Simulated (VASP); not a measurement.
Crystal: Na.

```
Na
1.0
     3.66025    0.00000    0.00000
    -1.83013    3.16987    0.00000
     0.00000    0.00000    5.74561
Na
2
Cartesian
  0.0000 2.1132 1.4364
  1.8301 1.0566 4.3092
```

This isn't the form of Na at room conditions, which is bcc.

| Item | Value |
| --- | --- |
| Program | VASP 6.6.1 |
| Task | relaxation of cell and atoms |
| Functional | LDA |
| Potentials or basis | VASP PAW LDA potentials, release 64 (Na_pv) |
| Cutoff | 500 eV |
| k mesh | 7 × 7 × 4 |
| Occupations | methfessel-paxton, width 0.1 eV |
| Spin | no spin polarisation |

At the start: pressure -0.0 GPa; volume 33.33 Å³/atom.

Task: Where does the relaxation end?

Result: Over 3 steps the energy falls by 4.7 meV/atom and the volume is 33.23 Å³/atom (-0.3 %); space group P6_3/mmc (No. 194, to 0.1 Å) before and after.

The path:
| step | energy change (eV) | largest force (eV/Å) | pressure (GPa) | volume (Å³) |
| --- | --- | --- | --- | --- |
| 1 | 0.0000 | 0.0000 | -0.02 | 66.66 |
| 2 | -0.0047 | 0.0000 | -0.03 | 66.62 |
| 3 | -0.0094 | 0.0000 | -0.02 | 66.46 |

Final structure:
```yaml
crystal:
  lattice:
    - [3.59260, 0.00000, 0.00000]
    - [-1.79630, 3.11128, 0.00000]
    - [0.00000, 0.00000, 5.94558]
  atoms:
    - { symbol: Na, position: [0.33333, 0.66667, 0.25000] }
    - { symbol: Na, position: [0.66667, 0.33333, 0.75000] }
```

Time and hardware: the LDA cell relaxation behind this (2 atoms in its input) took 15 s (wall time) on one MPI rank of Intel Xeon 8481C. Command: `mpirun -np 1 vasp_std > vasp.out`. The host was shared with other jobs.
